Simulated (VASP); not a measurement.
Crystal: AlIn2Sb2As.

```xyz
6
Lattice="-2.3632 2.3632 6.1901 2.3632 -2.3632 6.1901 2.3632 2.3632 -6.1901" Properties=species:S:1:pos:R:3 pbc="T T T"
Al    0.0000    0.0000    6.1901
In    0.0000    0.0000    1.7631
In    0.0000    0.0000   10.6172
Sb    0.0000    2.3632    3.0951
Sb    2.3632    0.0000    3.0951
As    0.0000    0.0000    0.0000
```

The cell was generated, and may not be a known phase.

* Program: VASP 6.6.1
* Task: relaxation of cell and atoms
* Functional: PBE
* Potentials or basis: VASP PAW PBE potentials, release 64 (Al, In_d, Sb, As)
* Cutoff: 500 eV
* k mesh: 6 × 6 × 6
* Occupations: gaussian, width 0.1 eV
* Spin: no spin polarisation

At the start: pressure 64.8 GPa; volume 23.05 Å³/atom.

Question: Where does the relaxation end?

Answer: Over 35 steps the energy falls by 3087.1 meV/atom and the volume is 30.81 Å³/atom (+33.7 %); space group I4/mmm (No. 139, to 0.1 Å) before and after.

The path:
| step | energy change (eV) | largest force (eV/Å) | pressure (GPa) | volume (Å³) |
| --- | --- | --- | --- | --- |
| 1 | 0.0000 | 30.8525 | 64.75 | 138.28 |
| 2 | -7.9419 | 0.6508 | -4.50 | 368.12 |
| 3 | -10.3408 | 0.2300 | 2.12 | 323.40 |
| 4 | -10.7297 | 0.0921 | 4.35 | 307.65 |
| 5 | -10.9955 | 0.7109 | 7.43 | 284.02 |
| 6 | -11.1986 | 3.6116 | 15.84 | 206.17 |
| 7 | -11.8629 | 4.8967 | 21.93 | 171.01 |
| 8 | -15.1163 | 0.8369 | -4.11 | 289.63 |
| 9 | -15.9378 | 1.5887 | -0.65 | 235.53 |
| 10 | -15.9386 | 1.5376 | -0.95 | 237.89 |
| 11 | -16.2633 | 1.4680 | -0.72 | 229.14 |
| 12 | -16.6815 | 0.0572 | 2.08 | 203.25 |
| 13 | -16.7024 | 0.8774 | 0.66 | 211.54 |
| 14 | -16.7234 | 0.6163 | 1.14 | 208.24 |
| 15 | -16.7235 | 0.5587 | 1.24 | 207.62 |
| 16 | -16.7801 | 0.2184 | 0.00 | 215.16 |
| 17 | -16.7806 | 0.1845 | -0.11 | 215.93 |
| 18 | -16.8318 | 0.3076 | -0.40 | 218.16 |
| 19 | -16.9679 | 0.5484 | -1.21 | 224.49 |
| 20 | -17.1161 | 0.6373 | -2.47 | 235.52 |
| 21 | -17.1335 | 0.6410 | -2.46 | 235.28 |
| 22 | -17.1895 | 0.6522 | -2.40 | 234.51 |
| 23 | -17.3296 | 0.6214 | -2.32 | 232.72 |
| 24 | -17.6416 | 0.4800 | -2.37 | 228.21 |
| 25 | -18.1008 | 0.2855 | -3.21 | 215.81 |
| 26 | -18.3086 | 0.2259 | -2.15 | 203.78 |
| 27 | -18.4741 | 0.1468 | -0.21 | 188.30 |
| 28 | -18.4812 | 0.0793 | 1.25 | 181.13 |
| 29 | -18.4862 | 0.1102 | 0.58 | 184.16 |
| 30 | -18.5118 | 0.0367 | 0.70 | 182.67 |
| 31 | -18.5141 | 0.1133 | 0.77 | 181.99 |
| 32 | -18.5221 | 0.0665 | 0.01 | 184.85 |
| 33 | -18.5222 | 0.0639 | -0.03 | 185.00 |
| 34 | -18.5224 | 0.0503 | -0.03 | 184.96 |
| 35 | -18.5229 | 0.0095 | -0.03 | 184.83 |

Final structure:
```
CELL_PARAMETERS angstrom
-2.11636 2.11636 10.31669
2.11636 -2.11636 10.31669
2.11636 2.11636 -10.31669
ATOMIC_POSITIONS crystal
Al 0.50000 0.50000 0.00000
In 0.13268 0.13268 0.00000
In 0.86732 0.86732 0.00000
Sb 0.75000 0.25000 0.50000
Sb 0.25000 0.75000 0.50000
As 0.00000 0.00000 0.00000
```

Caveat: the volume moved by over 15 % at a fixed basis, so the end points are rough.

Run time: the PBE cell relaxation behind this (6 atoms in its input) took 29 min of wall time on 8 MPI ranks of Intel Xeon Platinum 8375C (Ice Lake). The command was `mpirun -np 8 vasp_std > vasp.out`. The host was shared with other jobs, which can slow a run.
